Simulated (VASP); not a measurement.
# CoSi2 (I4/mmm) in VASP: further runs

Runs on CoSi2. Level: PBE. Tasks: single point.

Program: VASP 6.6.1. These are calculated values, not measurements. Logs are shortened: lines on timing, memory, paths and dates and some standing lists are left out, and cuts for length are marked.

**1. The cell of the first run**

The structure is tetragonal, space group I4/mmm (No. 139). Conventional cell: a = 3.833 Å, b = 3.833 Å, c = 5.119 Å, α = 90.00°, β = 90.00°, γ = 90.00°. Within 3.0 Å of Co (site symmetry 4/mmm) lie 8 Si at 2.30 Å. Within 3.0 Å of Si (site symmetry -4m2) lie 4 Co at 2.30 Å and 6 Si at 2.56 to 2.71 Å.

**2. Single point, PBE (uniaxial strain along c: -4.5 %)**

INCAR

```
  PREC = Accurate
  ENCUT = 520
  EDIFF = 1E-7
  ISMEAR = 0
  SIGMA = 0.1
  LREAL = F
  LASPH = T
  NELM = 80
  ALGO = Normal
  ISIF = 2
  LWAVE = F
  LCHARG = F
  GGA = PE
  NBANDS = 26
```

KPOINTS

```
Automatic mesh
0
Gamma
  10 10 8
```

POSCAR

```
CoSi2
1.0
    2.7100883748      2.7100883748      0.0000000000
   -2.7100883748      2.7100883748      0.0000000000
    0.0000000000      0.0000000000      5.1186836054
Co Si
2 4
Direct
    0.0000000000      0.0000000000      0.0000000000
    0.5000000000      0.5000000000      0.5000000000
    0.0000000000      0.5000000000      0.7500000000
    0.5000000000      0.0000000000      0.7500000000
    0.5000000000      0.0000000000      0.2500000000
    0.0000000000      0.5000000000      0.2500000000
```

Potentials or basis: VASP PAW PBE potentials, release 64 (Co, Si).

Run with:

```bash
$ cat potpaw_PBE.64/Co/POTCAR potpaw_PBE.64/Si/POTCAR > POTCAR
$ mpirun -np 1 vasp_std > vasp.out
```

OUTCAR:

```text
PREC = Accurate
   ENCUT = 520
   EDIFF = 1E-7
   ISMEAR = 0
   LREAL = F
   LASPH = T
   NELM = 80
   ISIF = 2
   GGA = PE

 ion  position               nearest neighbor table
   1  0.000  0.000  0.000-   3 2.30   4 2.30   5 2.30   6 2.30   3 2.30   6 2.30   4 2.30   5 2.30

   2  0.500  0.500  0.500-   3 2.30   4 2.30   5 2.30   6 2.30   4 2.30   5 2.30   3 2.30   6 2.30

   3  0.000  0.500  0.750-   1 2.30   2 2.30   1 2.30   2 2.30   6 2.56   6 2.56   4 2.71   4 2.71
                             4 2.71   4 2.71
   4  0.500  0.000  0.750-   1 2.30   2 2.30   2 2.30   1 2.30   5 2.56   5 2.56   3 2.71   3 2.71
                             3 2.71   3 2.71
   5  0.500  0.000  0.250-   1 2.30   2 2.30   2 2.30   1 2.30   4 2.56   4 2.56   6 2.71   6 2.71
                             6 2.71   6 2.71
   6  0.000  0.500  0.250-   1 2.30   2 2.30   1 2.30   2 2.30   3 2.56   3 2.56   5 2.71   5 2.71
                             5 2.71   5 2.71

  LATTYP: Found a simple tetragonal cell.
 ALAT       =     3.8326437349
 C/A-ratio  =     1.3355490256

  Lattice vectors:

 A1 = (   2.7100883748,   2.7100883748,   0.0000000000)
 A2 = (  -2.7100883748,   2.7100883748,   0.0000000000)
 A3 = (   0.0000000000,   0.0000000000,   5.1186836054)

Analysis of symmetry for initial positions (statically):
=====================================================================
 Subroutine PRICEL returns following result:

  LATTYP: Found a body centered tetragonal cell.
 ALAT       =     3.8326437349
 C/A-ratio  =     1.3355490256

  Lattice vectors:

 A1 = (   0.0000000000,  -2.7100883748,  -2.5593418027)
 A2 = (   0.0000000000,   2.7100883748,  -2.5593418027)
 A3 = (   2.7100883748,   0.0000000000,   2.5593418027)

   2 primitive cells build up your supercell.

 Routine SETGRP: Setting up the symmetry group for a
 simple tetragonal supercell.

 Subroutine GETGRP returns: Found 16 space group operations
 (whereof 16 operations were pure point group operations)
 out of a pool of 16 trial point group operations.

The static configuration has the point symmetry D_4h.

Analysis of symmetry for dynamics (positions and initial velocities):
=====================================================================
 Subroutine PRICEL returns following result:

  LATTYP: Found a body centered tetragonal cell.
 ALAT       =     3.8326437349
 C/A-ratio  =     1.3355490256

  Lattice vectors:

 A1 = (   0.0000000000,  -2.7100883748,  -2.5593418027)
 A2 = (   0.0000000000,   2.7100883748,  -2.5593418027)
 A3 = (   2.7100883748,   0.0000000000,   2.5593418027)

   2 primitive cells build up your supercell.

 Routine SETGRP: Setting up the symmetry group for a
 simple tetragonal supercell.

 Subroutine GETGRP returns: Found 16 space group operations
 (whereof 16 operations were pure point group operations)
 out of a pool of 16 trial point group operations.

The dynamic configuration has the point symmetry D_4h.

 Subroutine INISYM returns: Found 16 space group operations
 (whereof 16 operations are pure point group operations),
 and found     2 'primitive' translations

----------------------------------------------------------------------------------------

                                     Primitive cell

  volume of cell :      37.5946

  direct lattice vectors                    reciprocal lattice vectors
     0.000000000 -2.710088375 -2.559341803     0.184495828 -0.184495828 -0.195362729
     0.000000000  2.710088375 -2.559341803     0.184495828  0.184495828 -0.195362729
     2.710088375  0.000000000  2.559341803     0.368991657  0.000000000  0.000000000

  length of vectors
     3.727574206  3.727574206  3.727574206     0.325950943  0.325950943  0.368991657

  position of ions in fractional coordinates (direct lattice)
     0.000000000  0.000000000  0.000000000
     0.750000000  0.250000000  0.500000000
     0.250000000  0.750000000  0.500000000

  ion indices of the primitive-cell ions
   primitive index   ion index
                 1           1
                 2           3
                 3           4

----------------------------------------------------------------------------------------

 KPOINTS: Automatic mesh

Automatic generation of k-mesh.
 Grid dimensions read from file:
 generate k-points for:   10   10    8

 Generating k-lattice:

  Cartesian coordinates                     Fractional coordinates (reciprocal lattice)
     0.018449583  0.018449583  0.000000000     0.100000000  0.000000000  0.000000000
    -0.018449583  0.018449583  0.000000000     0.000000000  0.100000000  0.000000000
     0.000000000  0.000000000  0.024420341     0.000000000  0.000000000  0.125000000

  Length of vectors
     0.026091650  0.026091650  0.024420341

  Shift w.r.t. Gamma in fractional coordinates (k-lattice)
     0.000000000  0.000000000  0.000000000

 Subroutine IBZKPT returns following result:
 ===========================================

 Found    105 irreducible k-points:

 Following reciprocal coordinates:
            Coordinates               Weight
  0.000000  0.000000  0.000000      1.000000
  0.100000  0.000000  0.000000      4.000000
  0.200000  0.000000  0.000000      4.000000
  0.300000  0.000000  0.000000      4.000000
  0.400000  0.000000  0.000000      4.000000
  0.500000  0.000000  0.000000      2.000000
[... 16 lines left out ...]
  0.100000  0.000000  0.125000      8.000000
  0.200000  0.000000  0.125000      8.000000
 [... further k-points ...]
   k-points           NKPTS =    105   k-points in BZ     NKDIM =    105   number of bands    NBANDS=     26
   number of dos      NEDOS =    301   number of ions     NIONS =      6
   total plane-waves  NPLWV =  36000
   dimension x,y,z NGX =    30 NGY =   30 NGZ =   40
   dimension x,y,z NGXF=    60 NGYF=   60 NGZF=   80
   ions per type =               2   4
   NGX,Y,Z   is equivalent  to a cutoff of  13.01, 13.01, 12.99 a.u.
   NGXF,Y,Z  is equivalent  to a cutoff of  26.03, 26.03, 25.98 a.u.
 SYSTEM =  unknown system
   PREC   = accura    normal or accurate (medium, high low for compatibility)
   ISTART =      0    job   : 0-new  1-cont  2-samecut
   ICHARG =      2    charge: 1-file 2-atom 10-const
   ISPIN  =      1    spin polarized calculation?
   LNONCOLLINEAR =      F non collinear calculations
   LSORBIT =      F    spin-orbit coupling
   LASPH  =      T    aspherical Exc in radial PAW
   ENCUT  =  520.0 eV  38.22 Ry    6.18 a.u.   7.13  7.13  9.52*2*pi/ulx,y,z
   NELM   =     80;   NELMIN=  2; NELMDL= -5     # of ELM steps
   EDIFF  = 0.1E-06   stopping-criterion for ELM
   LREAL  =      F    real-space projection
   EDIFFG = 0.1E-05   stopping-criterion for IOM
   NSW    =      0    number of steps for IOM
   IBRION =     -1    ionic relax: 0-MD 1-quasi-New 2-CG
   NFREE  =      0    steps in history (QN), initial steepest desc. (CG)
   ISIF   =      2    stress and relaxation
   ISYM   =      2    0-nonsym 1-usesym 2-fastsym
   POTIM  = 0.5000    time-step for ionic-motion
   TEBEG  =    0.0;   TEEND  =   0.0 temperature during run
   PSTRESS=    0.0 pullay stress
   NELECT =      34.0000    total number of electrons
   NUPDOWN=      -1.0000    fix difference up-down
   EMIN   =  10.00;   EMAX   =-10.00  energy-range for DOS
   EFERMI =   0.00;   METHOD = LEGACY
   ISMEAR =     0;   SIGMA  =   0.10  broadening in eV -4-tet -1-fermi 0-gaus
   EFERMI_NEDOS =   21; number of points for ismear=-14 and -15
   IALGO  =     38    algorithm
   IMIX   =      4    mixing-type and parameters
     AMIX     =   0.40;   BMIX     =  1.00
     AMIX_MAG =   1.60;   BMIX_MAG =  1.00
  volume/ion in A,a.u.               =      12.53        84.57
  Fermi-wavevector in a.u.,A,eV,Ry     =   1.256559  2.374551 21.482776  1.578939
  Thomas-Fermi vector in A             =   2.390261
   LORBIT       =      0    0 simple, 1 ext, 2 COOP (PROOUT), +10 PAW based schemes
   GGA     = PE    functional components
   LHFCALC =     F    Hartree Fock is set to
   AEXX    =    0.0000 exact exchange contribution
   IVDW    =     0    specifies the selected vdW correction
   LEPSILON=     F    determine dielectric tensor
   LRPA    =     F    only Hartree local field effects (RPA)
 non-spin polarized calculation
 Gauss-broadening in eV      SIGMA  =   0.10
  energy-cutoff  :      520.00
  volume of cell :       75.19
 maximum number of plane-waves:      2052
 NGX is ok and might be reduce to    30

 number of electron      34.0000024 magnetization

 Free energy of the ion-electron system (eV)
  ---------------------------------------------------
  ext. energy  EPLUGINS =         0.00000000
  ---------------------------------------------------
  free energy    TOTEN  =       -38.51619613 eV

  energy without entropy =      -38.50533195  energy(sigma->0) =      -38.51076404

 E-fermi :  10.3528     XC(G=0): -11.8464

 val. band max:       10.3301817210   @ k =   0.2000   0.1000   0.3750
 cond. band min:      10.3529065706   @ k =   0.2000   0.1000   0.1250
 fundamental gap:      0.0227248496
 Fermi energy:        10.3528443990

 k-point     1 :       0.0000    0.0000    0.0000
  band No.  band energies     occupation
      1      -2.9218      2.00000
      2       1.8456      2.00000
      3       3.0815      2.00000
      4       3.4060      2.00000
      5       6.0287      2.00000
      6       6.3187      2.00000
[... 18 lines left out ...]
     25      15.4838      0.00000
     26      15.4838      0.00000

 k-point     2 :       0.1000    0.0000    0.0000
  band No.  band energies     occupation
      1      -2.8233      2.00000
      2       1.9179      2.00000
      3       3.1254      2.00000
      4       3.1991      2.00000
      5       6.0300      2.00000
      6       6.1190      2.00000
[... 18 lines left out ...]
     25      15.1604      0.00000
[... 608 lines left out ...]
     25      15.5244      0.00000
     26      15.9208      0.00000

 k-point    24 :       0.2000    0.0000    0.1250
  band No.  band energies     occupation
      1      -2.4431      2.00000
      2       1.4420      2.00000
      3       2.5018      2.00000
      4       4.2183      2.00000
      5       5.2297      2.00000
      6       6.2280      2.00000
[... 18 lines left out ...]
     25      15.9024      0.00000
     26      16.7390      0.00000

 [... further k-points ...]

------------------------ aborting loop because EDIFF is reached ----------------------------------------

  FORCE on cell =-STRESS in cart. coord.  units (eV):
  Direction    XX          YY          ZZ          XY          YZ          ZX
  --------------------------------------------------------------------------------------
  -------------------------------------------------------------------------------------
  Total        1.1037060      1.1037060      4.2210811      0.0000000      0.0000000     -0.0000000
  in kB       23.5184549     23.5184549     89.9454271      0.0000000      0.0000000     -0.0000000
  external PRESSURE =      45.6607790 kB  Pullay stress =       0.0000000 kB

 VOLUME and BASIS-vectors are now :
 -----------------------------------------------------------------------------
  energy-cutoff  :      520.00
  volume of cell :       75.19
      direct lattice vectors                 reciprocal lattice vectors
     2.710088375  2.710088375  0.000000000     0.184495828  0.184495828  0.000000000
    -2.710088375  2.710088375  0.000000000    -0.184495828  0.184495828  0.000000000
     0.000000000  0.000000000  5.118683605     0.000000000  0.000000000  0.195362729

 POSITION                                       TOTAL-FORCE (eV/Angst)
 -----------------------------------------------------------------------------------
      0.00000      0.00000      0.00000         0.000000     -0.000000      0.000000
      0.00000      2.71009      2.55934         0.000000     -0.000000      0.000000
     -1.35504      1.35504      3.83901         0.000000      0.000000      0.000000
      1.35504      1.35504      3.83901        -0.000000     -0.000000     -0.000000
      1.35504      1.35504      1.27967        -0.000000      0.000000     -0.000000
     -1.35504      1.35504      1.27967        -0.000000      0.000000      0.000000
 -----------------------------------------------------------------------------------
    total drift:                               -0.000000      0.000000      0.000000

  FREE ENERGIE OF THE ION-ELECTRON SYSTEM (eV)
  ---------------------------------------------------
  free  energy   TOTEN  =       -38.5161961266 eV

  energy  without entropy=      -38.5053319458  energy(sigma->0) =      -38.51076404
```

Run time: 1.8 min. Hardware: 1 thread of AMD EPYC 9R45 (Zen 5), shared host; peak memory 0.26 GiB.

What came out:

* Free energy: -38.5162 eV
* Pressure: 4.6 GPa
* Band gap on the k mesh: zero (bands 17 and 18 overlap by 2.83 eV)

Caveat: the cell differs from its parent crystal (uniaxial strain along c: -4.5 %); the stress differs along the axes, from 2 to 9 GPa.

**3. Single point, PBE (uniaxial strain along c: -3.0 %)**

INCAR

```
ALGO     = Normal         # electronic algorithm
EDIFF    = 1E-6           # SCF threshold, eV
ENCUT    = 520            # plane-wave cutoff, eV
GGA      = PE             # functional
ISIF     = 2              # what is computed and relaxed
ISMEAR   = 0              # smearing method
LASPH    = True           # aspherical terms in the spheres
LCHARG   = False          # write CHGCAR
LREAL    = False          # projectors in reciprocal space
LWAVE    = False          # write WAVECAR
NBANDS   = 26             # bands
NELM     = 80             # most SCF steps
PREC     = Accurate       # precision mode
SIGMA    = 0.1            # smearing width, eV
```

KPOINTS

```
k-points
0
Gamma
  10 10 8
```

POSCAR: that of step 2 with these lines changed.

```diff
@@ -2,5 +2,5 @@
 1.0
-    2.7100883748      2.7100883748      0.0000000000
-   -2.7100883748      2.7100883748      0.0000000000
-    0.0000000000      0.0000000000      5.1186836054
+    2.7000386034      2.7000386034      0.0000000000
+   -2.7000386034      2.7000386034      0.0000000000
+    0.0000000000      0.0000000000      5.1990817772
 Co Si
```

Potentials or basis: VASP PAW PBE potentials, release 64 (Co, Si).

Run with:

```bash
$ cat potpaw_PBE.64/Co/POTCAR potpaw_PBE.64/Si/POTCAR > POTCAR
$ mpirun -np 1 vasp_std > vasp.out
```

Run time: 95 s. Hardware: 1 thread of AMD EPYC 9R45 (Zen 5), shared host; peak memory 0.27 GiB.

The run converged. Its results:

```
Free energy            : -38.5629 eV
Pressure               : 2.9 GPa
Band gap on the k mesh : zero (bands 17 and 18 overlap by 2.89 eV)
```

Stress tensor (GPa, compression positive):
```
1.46 0.00 0.00
0.00 1.46 0.00
0.00 0.00 5.63
```

Levels at points of the mesh, in eV from the Fermi level:
| k point | band 13 | band 14 | band 15 | band 16 | band 17 | band 18 | band 19 | band 20 | band 21 | band 22 |
| --- | --- | --- | --- | --- | --- | --- | --- | --- | --- | --- |
| (0.00, 0.00, 0.00) | -1.84 | -1.83 | -1.37 | 0.93 | 1.47 | 2.83 | 3.15 | 3.34 | 3.34 | 3.66 |
| (0.50, 0.00, 0.00) | -1.52 | -1.52 | -0.96 | -0.96 | 0.19 | 0.19 | 2.33 | 2.33 | 4.40 | 4.40 |
| (0.50, 0.50, 0.00) | -1.98 | -1.98 | -1.88 | -1.88 | -1.31 | -1.31 | 1.74 | 1.74 | 3.02 | 3.02 |
| (0.00, 0.00, 0.50) | -0.33 | -0.33 | -0.33 | -0.33 | 0.08 | 0.08 | 1.35 | 1.35 | 3.27 | 3.27 |
| (0.50, 0.00, 0.50) | -1.62 | -1.62 | -0.59 | -0.59 | -0.35 | -0.35 | 2.80 | 2.80 | 3.42 | 3.42 |
| (0.50, 0.50, 0.50) | -2.09 | -2.09 | -1.50 | -1.50 | -0.61 | -0.61 | 3.90 | 3.90 | 3.90 | 3.90 |

Caveat: the cell differs from its parent crystal (uniaxial strain along c: -3.0 %). Spin polarisation is off, so any magnetic state and its effect on volume and gap are missing.

(Part 1 of 2 ends here.)

The gap in the log of VASP goes by the Fermi energy; the results here count the filled bands.